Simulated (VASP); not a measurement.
Write the native input for VASP 6.6.1 that does the following.

| Item | Value |
| --- | --- |
| Task | single point |
| Functional | PBEsol |
| Potentials or basis | VASP PAW PBE potentials, release 64 (Co) |
| Cutoff | 520 eV |
| k mesh | 15 × 15 × 8 |
| Occupations | fermi-dirac, width 0.1 eV |
| Spin | no spin polarisation |
| Dipole correction | no |
| Further INCAR settings | ALGO = Normal; EDIFF = 1e-06; NBANDS = 16 |

The structure of Co lies in POSCAR:

```
Co
1.0
    2.4873648700      0.0000000000      0.0000000000
   -1.2436824400      2.1541211700      0.0000000000
    0.0000000000      0.0000000000      4.0632895000
Co
2
Direct
    0.6666666667      0.3333333333      0.2598610000
    0.3333333333      0.6666666667      0.7401390000
```

These files were run (other wordings do the same):

INCAR

```
SYSTEM = Co
  ALGO = Normal
  EDIFF = 1E-6
  ENCUT = 520
  GGA = PS
  ISIF = 2
  ISMEAR = -1
  LASPH = .True.
  LCHARG = .False.
  LREAL = .False.
  LWAVE = .False.
  NBANDS = 16
  NELM = 80
  PREC = Accurate
  SIGMA = 0.1
```

KPOINTS

```
k-points
0
Gamma
  15 15 8
  0 0 0
```

Potentials or basis: VASP PAW PBE potentials, release 64 (Co).

Command:

```sh
$ cat potpaw_PBE.64/Co/POTCAR > POTCAR
$ mpirun -np 1 vasp_std > vasp.out
```

Results of the run:

```
Pressure               : -20.5 GPa
Largest force          : 0.507 eV/Å
Band gap on the k mesh : zero (bands 9 and 10 overlap by 1.38 eV)
```

Caveat: the cell stands under tension; the PAW data sets were made with another functional, which shifts forces and pressure a little; the run has no spin polarisation.

It took 65 s on 1 thread of Intel Xeon 8259CL, with other jobs on the host, peak memory 0.17 GiB.
